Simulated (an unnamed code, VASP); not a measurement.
One calculation of Mn4Ga, two programs

```
CELL_PARAMETERS angstrom
4.50132 0.00000 0.00000
-2.25066 3.89826 0.00000
0.00000 0.00000 5.07660
ATOMIC_POSITIONS crystal
Mn 0.49986 0.00000 0.19268
Mn 0.00000 0.49986 0.19268
Mn 0.50014 0.50014 0.19268
Mn 0.00000 0.00000 0.41004
Ga 0.00000 0.00000 0.90182
```

Alike in both runs: functional PBE; k mesh 6 × 6 × 4; occupations gaussian, width 0.1 eV; collinear spin.

The unnamed code relaxed the structure, and its values are those at the end. VASP's run is a single point on that final structure, the one shown.

|  | VASP | unnamed code |
| --- | --- | --- |
| version | VASP 6.6.1 | unnamed code |
| potentials or method | VASP PAW PBE potentials, release 64 (Mn_pv, Ga_d) | scalar-relativistic, plane waves, PAW |
| plane-wave cutoff (eV) | 520 | 420 |
| valence electrons in the cell | 65 | 73 |

The unnamed code gave:

```
gap on the k mesh at the Fermi level (eV)                     : none
pressure (GPa)                                                : 0.0
rms of the force components (eV/Å)                            : 0.002
net moment per atom (μB)                                      : 0.22
size of the moment on the site where the two differ most (μB) : 1.06
```

Question: Which values does VASP return?

Answer: gap on the k mesh at the Fermi level (eV): none; pressure (GPa): 0.3; rms of the force components (eV/Å): 0.012; net moment per atom (μB): 0.22; size of the moment on the site where the two differ most (μB): 1.16.

Site moments also hang on the region over which each program counts them. A gap of «none» marks a metal or a gap that the smearing closes. VASP's potentials hold 65 valence electrons a cell and the unnamed code's 73, so a difference there can come from the potentials and not from the codes. The unnamed code's warnings: seeded moment not kept.

Cost of the runs:

- unnamed code: 257 s of wall time on 4 threads of an Intel Xeon at 2.5 GHz (Skylake/Cascade Lake), started by `dft run input.yaml --threads 4 --pin off --max-ram 8192MiB --backend cpu --events-out ev --progress --plain --runs-dir out`.

Each time is that of a single run on a shared host, so it is rough. The unnamed code's time covers its whole relaxation, of 16 steps. The unnamed code was a development build.
